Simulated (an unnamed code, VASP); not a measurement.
Si in VASP and in the unnamed code

File INCAR:

```
SYSTEM = Si
PREC = Accurate ; ENCUT = 600
EDIFF = 1E-6 ; ISMEAR = 0
SIGMA = 0.1 ; LREAL = .FALSE.
LASPH = .TRUE. ; NELM = 80
ALGO = Normal ; ISIF = 3
LWAVE = .FALSE. ; LCHARG = .FALSE.
GGA = PE ; IBRION = 2
NSW = 90 ; EDIFFG = -0.04
```

The input KPOINTS:

```
regular mesh
0
G
  6 6 6
  0 0 0
```

Contents of POSCAR:

```
Si
1.0
   -1.7926713500      1.7926713500      4.4362751800
    1.7926713500     -1.7926713500      4.4362751800
    1.7926713500      1.7926713500     -4.4362751800
Si
3
Direct
    0.3798992300      0.3798992300      0.0000000000
    0.7500000000      0.2500000000      0.5000000000
    0.6201007700      0.6201007700      0.0000000000
```

Input for the unnamed code:

```yaml
crystal:
  lattice:
    - [-1.79267135, 1.79267135, 4.43627518]
    - [1.79267135, -1.79267135, 4.43627518]
    - [1.79267135, 1.79267135, -4.43627518]
  atoms:
    - { symbol: Si, position: [0.37989923, 0.37989923, 0.0] }
    - { symbol: Si, position: [0.75, 0.25, 0.5] }
    - { symbol: Si, position: [0.62010077, 0.62010077, 0.0] }
basis:
  ecutwfc: 420
kpoints:
  mp_grid: { grid: [6, 6, 6] }
hamiltonian:
  xc: pbe
scf:
  occupations: { method: gaussian, width: 0.1 }
  lower_state_search: "off"
output:
  forces: true
  stress: true
  eigenvalues: true
relax:
  adjacent_minimum: "off"
  f_tol: 0.04
  max_steps: 70
  cell: { stress_tol: 0.4 }
```

Alike in both runs: task relaxation of cell and atoms; functional PBE; k mesh 6 × 6 × 6; occupations gaussian, width 0.1 eV; no spin polarisation.

```csv
,VASP,unnamed code
version,VASP 6.6.1,unnamed code
potentials or method,"VASP PAW PBE potentials, release 64 (Si), cutoff 600 eV","scalar-relativistic, plane waves, PAW"
valence electrons in the cell,12,12
```

The unnamed code gave:

```
gap on the k mesh at the Fermi level, each at its own relaxed structure (eV) : none
relaxed volume (Å³/atom)                                                     : 22.90
relaxed cell length with the largest relative difference (Å)                 : 5.710
```

Q: What did VASP give for the same quantities?

A: gap on the k mesh at the Fermi level, each at its own relaxed structure (eV): none; relaxed volume (Å³/atom): 22.88; relaxed cell length with the largest relative difference (Å): 5.713.

A gap of «none» marks a metal or a gap that the smearing closes.

The k mesh is coarse, so the values compare programs but aren't converged. Noted on VASP's run: the volume moved by over 15 %.

How long it took:

|  | VASP | unnamed code |
| --- | --- | --- |
| wall time | not given | 12 s |
| run on | 1 core | 1 thread |
| processor | Intel Xeon 8259CL | Arm Neoverse V2 |
| launch command | `mpirun -np 1 vasp_std > vasp.out` | `dft run input.yaml --threads 1 --pin off --max-ram 2560MiB --backend cpu --events-out ev --progress --plain --runs-dir out` |

Each time is that of a single run on a shared host, so it is rough. The unnamed code's time covers its whole relaxation, of 7 steps. The unnamed code was a development build. These times show the scale of the cost.
